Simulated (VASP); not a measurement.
A run of VASP 6.6.1 is set up as follows.

File INCAR:

```
SYSTEM = Co
PREC = Accurate
ENCUT = 520
EDIFF = 1E-6
ISMEAR = 0
SIGMA = 0.1
LREAL = .FALSE.
LASPH = .TRUE.
NELM = 150
ALGO = Normal
ISIF = 2
LWAVE = .FALSE.
LCHARG = .FALSE.
ISPIN = 2
MAGMOM = 1.84 1.84
LORBIT = 11
LMAXMIX = 4
GGA = PE
NBANDS = 20
```

File KPOINTS:

```
Automatic mesh
0
G
  24 24 14
  0 0 0
```

The input POSCAR:

```
Co
1.0
    2.5046056587      0.0000000000      0.0000000000
   -1.2523028294      2.1690521269      0.0000000000
    0.0000000000      0.0000000000      3.9530695304
Co
2
Direct
    0.6666666667      0.3333333333      0.2500000000
    0.3333333333      0.6666666667      0.7500000000
```

Potentials or basis: VASP PAW PBE potentials, release 64 (Co).

Launch:

```console
$ cat potpaw_PBE.64/Co/POTCAR > POTCAR
$ mpirun -np 1 vasp_std > vasp.out
```

Task: Estimate the net moment.

Result: 3.20 μB per cell.

Task: Estimate the site moments.

Result: Co +1.62 μB.

Task: Predict the pressure.

Result: 1.9 GPa.

Stress tensor (GPa, compression positive):
```
-0.48  0.00  0.00
 0.00 -0.48  0.00
 0.00  0.00  6.54
```

Caveat: the cell differs from its parent crystal (uniaxial strain along c: -2.0 %); the stress differs along the axes, from -0 to 7 GPa.

The PBE single point behind this (2 atoms in its input) took 3.4 min (wall time) on one MPI rank of Intel Xeon 6975P-C (Granite Rapids). The host was shared with other jobs.
